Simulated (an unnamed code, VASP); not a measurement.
# One calculation of GeH, two programs

The input INCAR:

```
SYSTEM = GeH
PREC = Accurate ; ENCUT = 410
EDIFF = 1E-6 ; ISMEAR = -1
SIGMA = 0.02 ; LREAL = .False.
LASPH = .True. ; NELM = 120
ALGO = Normal ; ISIF = 2
LWAVE = .False. ; LCHARG = .True.
LDIPOL = .True. ; IDIPOL = 3
DIPOL = 0.5 0.5 0.319 ; GGA = PE
LELF = .True. ; LVHAR = .True.
LVACPOTAV = .True. ; NBANDS = 23
GGA_COMPAT = .False. ; NELMDL = -8
```

File KPOINTS:

```
Automatic mesh
0
Gamma
  12 12 1
  0 0 0
```

File POSCAR:

```
GeH
1.0
    3.9716995003      0.0000000000      0.0000000000
   -1.9858497501      3.4743360237      0.0000000000
    0.0000000000      0.0000000000     31.3716000000
Ge H
2 2
Direct
    0.3338072849      0.6676145697      0.3305814421
    0.6661927151      0.3323854303      0.3069378429
    0.3338735932      0.6677471864      0.3794843711
    0.6661264068      0.3322528136      0.2580349139
```

Input for the unnamed code:

```yaml
crystal:
  lattice:
    - [3.9716995003, 0.0, 0.0]
    - [-1.9858497501, 3.4743360237, 0.0]
    - [0.0, 0.0, 31.3716]
  atoms:
    - { symbol: Ge, position: [0.3338072849, 0.6676145697, 0.3305814421] }
    - { symbol: Ge, position: [0.6661927151, 0.3323854303, 0.3069378429] }
    - { symbol: H, position: [0.3338735932, 0.6677471864, 0.3794843711] }
    - { symbol: H, position: [0.6661264068, 0.3322528136, 0.2580349139] }
  periodic: [true, true, false]
kpoints:
  mp_grid: { grid: [12, 12, 1] }
  band_path:
    path: [[0.0, 0.0, 0.0], [0.5, 0.0, 0.0], [0.3333333333, 0.3333333333, 0.0]]
    npoints: 1
hamiltonian:
  xc: pbe
scf:
  occupations: { method: fermi_dirac, width: 0.02 }
  n_extra_bands: 5
output:
  forces: true
  stress: true
  eigenvalues: true
```

Change from the starting cell: uniaxial_x strain -1.0%.

Alike in both runs: task single point; functional PBE; k mesh 12 × 12 × 1; occupations fermi-dirac, width 0.02 eV; no spin polarisation.

```csv
,VASP,unnamed code
version,VASP 6.6.1,unnamed code
potentials or method,"VASP PAW PBE potentials, release 64 (Ge_d, H)","plane waves, PAW"
plane-wave cutoff (eV),410,420
valence electrons in the cell,30,30
```

|  | VASP | unnamed code | unnamed code less VASP |
| --- | --- | --- | --- |
| gap on the k mesh at the Fermi level (eV) | 1.26 | 1.26 | -0.007 |
| rms of the force components (eV/Å) | 0.093 | 0.104 | +0.0111 |

Atom by atom the forces differ by 0.013 eV/Å (rms over components).

Time and hardware:

|  | unnamed code | VASP |
| --- | --- | --- |
| wall time | 10 s | not given |
| run on | 2 threads | 1 core |
| processor | AMD EPYC 7R13 (Zen 3) | virtual AMD Turin |
| launch command | `dft run input.yaml --threads 2 --pin off --max-ram 20275MiB --backend cpu --events-out ev --progress --plain --runs-dir out` | `mpirun -np 1 vasp_std > vasp.out` |

Each time is that of a single run on a host shared with other jobs, which can slow it. A run may also have computed things that aren't shown. The unnamed code was a development build.
